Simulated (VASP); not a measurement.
# Rh (P6_3/mmc) in VASP: further runs

Rh is run at these levels: PBE; tasks: relaxation of cell and atoms.

Program: VASP 6.6.1. These are calculated values, not measurements. Logs are shortened: lines on timing, memory, paths and dates and some standing lists are left out, and cuts for length are marked.

### 1 The cell of the first run

It takes space group P6_3/mmc (No. 194, hexagonal). Conventional cell: a = 2.701 Å, b = 2.701 Å, c = 4.372 Å, α = 90.00°, β = 90.00°, γ = 120.00°. Within 3.5 Å of Rh (site symmetry -6m2) lie 12 Rh at 2.69 to 2.70 Å.

This isn't the form of Rh at room conditions, which is fcc.

### 2 Relaxation of cell and atoms, PBE

INCAR

```
SYSTEM = Rh
  PREC = Accurate
  ENCUT = 600
  EDIFF = 1E-6
  ISMEAR = 0
  SIGMA = 0.1
  LREAL = .False.
  LASPH = .True.
  NELM = 100
  ALGO = Fast
  ISIF = 3
  LWAVE = .False.
  LCHARG = .False.
  GGA = PE
  IBRION = 2
  NSW = 80
  EDIFFG = -0.01
```

KPOINTS

```
regular mesh
0
Gamma
  18 18 10
  0 0 0
```

POSCAR

```
Rh
1.0
    2.7013707151      0.0000000000      0.0000000000
   -1.3506853575      2.3394556643      0.0000000000
    0.0000000000      0.0000000000      4.3717383555
Rh
2
Direct
    0.3333333333      0.6666666667      0.2500000000
    0.6666666667      0.3333333333      0.7500000000
```

Potentials or basis: VASP PAW PBE potentials, release 64 (Rh_pv).

Started as:

```sh
> cat potpaw_PBE.64/Rh_pv/POTCAR > POTCAR
> mpirun -np 1 vasp_std > vasp.out
```

OUTCAR:

```text
SYSTEM = Rh
   PREC = Accurate
   ENCUT = 600
   EDIFF = 1E-6
   ISMEAR = 0
   LREAL = .False.
   LASPH = .True.
   NELM = 100
   ISIF = 3
   GGA = PE
   IBRION = 2
   NSW = 80
   EDIFFG = -0.01

 ion  position               nearest neighbor table
   1  0.333  0.667  0.250-   2 2.69   2 2.69   2 2.69   2 2.69   2 2.69   2 2.69
   2  0.667  0.333  0.750-   1 2.69   1 2.69   1 2.69   1 2.69   1 2.69   1 2.69

  LATTYP: Found a hexagonal cell.
 ALAT       =     2.7013707151
 C/A-ratio  =     1.6183407672

  Lattice vectors:

 A1 = (   2.7013707151,   0.0000000000,   0.0000000000)
 A2 = (  -1.3506853575,   2.3394556643,   0.0000000000)
 A3 = (   0.0000000000,   0.0000000000,   4.3717383555)

Analysis of symmetry for initial positions (statically):
=====================================================================
 Subroutine PRICEL returns:
 Original cell was already a primitive cell.

 Routine SETGRP: Setting up the symmetry group for a
 hexagonal supercell.

 Subroutine GETGRP returns: Found 24 space group operations
 (whereof 12 operations were pure point group operations)
 out of a pool of 24 trial point group operations.

The static configuration has the point symmetry D_3d.
 The point group associated with its full space group is D_6h.

Analysis of symmetry for dynamics (positions and initial velocities):
=====================================================================
 Subroutine PRICEL returns:
 Original cell was already a primitive cell.

 Routine SETGRP: Setting up the symmetry group for a
 hexagonal supercell.

 Subroutine GETGRP returns: Found 24 space group operations
 (whereof 12 operations were pure point group operations)
 out of a pool of 24 trial point group operations.

The dynamic configuration has the point symmetry D_3d.
 The point group associated with its full space group is D_6h.

 Subroutine INISYM returns: Found 24 space group operations
 (whereof 12 operations are pure point group operations),
 and found     1 'primitive' translations

----------------------------------------------------------------------------------------

                                     Primitive cell

  volume of cell :      27.6282

[... 94 lines left out ...]
   ISIF   =      3    stress and relaxation
   ISYM   =      2    0-nonsym 1-usesym 2-fastsym
   POTIM  = 0.5000    time-step for ionic-motion
   TEBEG  =    0.0;   TEEND  =   0.0 temperature during run
   PSTRESS=    0.0 pullay stress
   NELECT =      30.0000    total number of electrons
   NUPDOWN=      -1.0000    fix difference up-down
   EMIN   =  10.00;   EMAX   =-10.00  energy-range for DOS
   EFERMI =   0.00;   METHOD = LEGACY
   ISMEAR =     0;   SIGMA  =   0.10  broadening in eV -4-tet -1-fermi 0-gaus
   EFERMI_NEDOS =   21; number of points for ismear=-14 and -15
   IALGO  =     68    algorithm
   IMIX   =      4    mixing-type and parameters
     AMIX     =   0.40;   BMIX     =  1.00
     AMIX_MAG =   1.60;   BMIX_MAG =  1.00
  volume/ion in A,a.u.               =      13.81        93.22
  Fermi-wavevector in a.u.,A,eV,Ry     =   1.682664  3.179775 38.522988  2.831360
  Thomas-Fermi vector in A             =   2.766003
   LORBIT       =      0    0 simple, 1 ext, 2 COOP (PROOUT), +10 PAW based schemes
   GGA     = PE    functional components
   LHFCALC =     F    Hartree Fock is set to
   AEXX    =    0.0000 exact exchange contribution
   IVDW    =     0    specifies the selected vdW correction
   LEPSILON=     F    determine dielectric tensor
   LRPA    =     F    only Hartree local field effects (RPA)
 conjugate gradient relaxation of ions
 non-spin polarized calculation
 RMM-DIIS sequential band-by-band and
 Gauss-broadening in eV      SIGMA  =   0.10
  energy-cutoff  :      600.00
  volume of cell :       27.63
 maximum number of plane-waves:       966
 NGX is ok and might be reduce to    24
   NGX = 11   NGY = 11   NGZ = 17

--------------------------------------- Ionic step        1  -------------------------------------------

 number of electron      30.0000003 magnetization

 Free energy of the ion-electron system (eV)
  ---------------------------------------------------
  ext. energy  EPLUGINS =         0.00000000
  ---------------------------------------------------
  free energy    TOTEN  =       -14.44086878 eV

  energy without entropy =      -14.42432713  energy(sigma->0) =      -14.43259795

------------------------ aborting loop because EDIFF is reached ----------------------------------------

  FORCE on cell =-STRESS in cart. coord.  units (eV):
  Direction    XX          YY          ZZ          XY          YZ          ZX
  --------------------------------------------------------------------------------------
  -------------------------------------------------------------------------------------
  Total        1.0206479      1.0206479      0.7837184      0.0000000      0.0000000      0.0000000
  in kB       59.1879575     59.1879575     45.4482820      0.0000000      0.0000000      0.0000000
  external PRESSURE =      54.6080657 kB  Pullay stress =       0.0000000 kB
[... 167 lines left out ...]
--------------------------------------- Ionic step        6  -------------------------------------------

 number of electron      30.0000003 magnetization

 Free energy of the ion-electron system (eV)
  ---------------------------------------------------
  ext. energy  EPLUGINS =         0.00000000
  ---------------------------------------------------
  free energy    TOTEN  =       -14.45032119 eV

  energy without entropy =      -14.43354960  energy(sigma->0) =      -14.44193540

 E-fermi :  11.5632     XC(G=0): -13.8741

 val. band max:       11.5626951413   @ k =   0.0000   0.0000   0.3000
 cond. band min:      11.5648152496   @ k =   0.2222   0.0556   0.4000
 fundamental gap:      0.0021201084
 Fermi energy:        11.5631620348

 k-point     1 :       0.0000    0.0000    0.0000
  band No.  band energies     occupation
      1     -35.5673      2.00000
      2     -34.9524      2.00000
      3     -34.9524      2.00000
      4     -34.8702      2.00000
      5     -34.8507      2.00000
      6     -34.8507      2.00000
[... 505 lines left out ...]
      6     -34.9717      2.00000
[... 11 lines left out ...]
     18      17.8319      0.00000
     19      21.7611      0.00000

 [... further k-points ...]

------------------------ aborting loop because EDIFF is reached ----------------------------------------

  FORCE on cell =-STRESS in cart. coord.  units (eV):
  Direction    XX          YY          ZZ          XY          YZ          ZX
  --------------------------------------------------------------------------------------
  -------------------------------------------------------------------------------------
  Total        0.0195791      0.0195791      0.0134712      0.0000000      0.0000000      0.0000000
  in kB        1.1134520      1.1134520      0.7661002      0.0000000      0.0000000      0.0000000
  external PRESSURE =       0.9976680 kB  Pullay stress =       0.0000000 kB
[... 17 lines left out ...]
  FREE ENERGIE OF THE ION-ELECTRON SYSTEM (eV)
  ---------------------------------------------------
  free  energy   TOTEN  =       -14.4503211937 eV

  energy  without entropy=      -14.4335496010  energy(sigma->0) =      -14.44193540

 reached required accuracy - stopping structural energy minimisation
```

OSZICAR:

```text
N       E                     dE             d eps       ncg     rms          rms(c)
DAV:   1     0.347605836551E+03    0.34761E+03   -0.21198E+04  8444   0.203E+03
DAV:   2    -0.711575876123E+01   -0.35472E+03   -0.34564E+03  8825   0.555E+02
[... 50 lines left out ...]
   5 F= -.14450320E+02 E0= -.14441928E+02  d E =-.224381E-03
       N       E                     dE             d eps       ncg     rms          rms(c)
DAV:   1    -0.144503331833E+02   -0.13356E-04   -0.40373E-04  9045   0.177E-01    0.219E-02
RMM:   2    -0.144503228405E+02    0.10343E-04   -0.74945E-06  8292   0.255E-02    0.815E-03
RMM:   3    -0.144503211828E+02    0.16577E-05   -0.31858E-06  5762   0.144E-02    0.191E-03
RMM:   4    -0.144503211937E+02   -0.10852E-07   -0.32297E-07  4444   0.511E-03
   6 F= -.14450321E+02 E0= -.14441935E+02  d E =-.225161E-03
```

Run time: 3.9 min. Hardware: 1 thread of Intel Xeon Platinum 8488C (Sapphire Rapids), shared host; peak memory 0.26 GiB.

What came out:

| Item | Value |
| --- | --- |
| Free energy | -14.4503 eV |
| Relaxed volume | 14.09 Å³/atom |
| Relaxed cell | a = 2.724 Å, b = 2.724 Å, c = 4.384 Å, α = 90.00°, β = 90.00°, γ = 120.00° |
| Space group after relaxing (to 0.1 Å) | P6_3/mmc (No. 194) |
| Energy gained by relaxing | 4.7 meV/atom |
| Ionic steps | 6 |
| Pressure after relaxing | 0.1 GPa |
| Band gap on the k mesh | zero (bands 15 and 16 overlap by 2.32 eV) |

The path:
```
step  energy change (eV)  largest force (eV/Å)  pressure (GPa)  volume (Å³)
   1              0.0000                0.0000            5.46        27.63
   2              0.0387                0.0000          -10.72        29.55
   3             -0.0092                0.0000           -0.26        28.20
   4             -0.0092                0.0000            0.02        28.18
   5             -0.0095                0.0000            0.12        28.17
   6             -0.0095                0.0000            0.10        28.17
```

Final structure:
```xyz
2
Lattice="2.7240 0.0000 0.0000 -1.3620 2.3590 0.0000 0.0000 0.0000 4.3842" Properties=species:S:1:pos:R:3 pbc="T T T"
Rh    0.0000    1.5727    1.0961
Rh    1.3620    0.7863    3.2882
```

### 3 Relaxation of cell and atoms, PBE

INCAR

```
PREC     = Accurate       # precision mode
ENCUT    = 600            # plane-wave cutoff, eV
EDIFF    = 1E-7           # SCF threshold, eV
ISMEAR   = 1              # smearing method
SIGMA    = 0.1            # smearing width, eV
LREAL    = F              # projectors in reciprocal space
LASPH    = T              # aspherical terms in the spheres
NELM     = 80             # most SCF steps
ALGO     = Fast           # electronic algorithm
ISIF     = 3              # what is computed and relaxed
LWAVE    = F              # write WAVECAR
LCHARG   = F              # write CHGCAR
GGA      = PE             # functional
IBRION   = 2              # ionic algorithm
NSW      = 80             # ionic steps
EDIFFG   = -0.01          # ionic threshold
```

KPOINTS

```
regular mesh
0
Gamma
  18 18 10
```

POSCAR is that of step 2.

Potentials or basis: VASP PAW PBE potentials, release 64 (Rh_pv).

Started as:

```sh
> cat potpaw_PBE.64/Rh_pv/POTCAR > POTCAR
> mpirun -np 1 vasp_std > vasp.out
```

It took 5 min on 1 thread of Intel Xeon Platinum 8488C (Sapphire Rapids), shared host; peak memory 0.25 GiB.

The run converged. Its results:

```
Free energy                           : -14.4419 eV
Relaxed volume                        : 14.09 Å³/atom
Relaxed cell                          : a = 2.725 Å, b = 2.725 Å, c = 4.382 Å, α = 90.00°, β = 90.00°, γ = 120.00°
Space group after relaxing (to 0.1 Å) : P6_3/mmc (No. 194)
Energy gained by relaxing             : 4.7 meV/atom
Ionic steps                           : 5
Pressure after relaxing               : 0.0 GPa
Band gap on the k mesh                : zero (bands 15 and 16 overlap by 2.32 eV)
```

The path:
```
step  energy change (eV)  largest force (eV/Å)  pressure (GPa)  volume (Å³)
   1              0.0000                0.0000            5.27        27.63
   2              0.0349                0.0000          -10.33        29.48
   3             -0.0090                0.0000           -0.14        28.19
   4             -0.0090                0.0000           -0.07        28.18
   5             -0.0093                0.0000            0.04        28.17
```

Final structure:
```
Rh
1.0
     2.72456    0.00000    0.00000
    -1.36228    2.35954    0.00000
     0.00000    0.00000    4.38221
Rh
2
Direct
  0.33333 0.66667 0.25000
  0.66667 0.33333 0.75000
```

Levels at points of the mesh, in eV from the Fermi level:
| k point | band 11 | band 12 | band 13 | band 14 | band 15 | band 16 | band 17 | band 18 | band 19 |
| --- | --- | --- | --- | --- | --- | --- | --- | --- | --- |
| (0.00, 0.00, 0.00) | -2.94 | -2.42 | -2.42 | -1.90 | -1.90 | 0.11 | 0.11 | 0.79 | 8.46 |
| (0.50, 0.00, 0.00) | -2.61 | -2.16 | -2.12 | 0.37 | 0.60 | 0.67 | 2.93 | 4.99 | 10.18 |
| (0.00, 0.00, 0.50) | -3.05 | -3.05 | -3.05 | -3.05 | -0.44 | -0.44 | -0.44 | -0.44 | 14.78 |
| (0.50, 0.00, 0.50) | -1.65 | -1.65 | -0.31 | -0.31 | 0.55 | 0.55 | 2.62 | 2.62 | 9.08 |
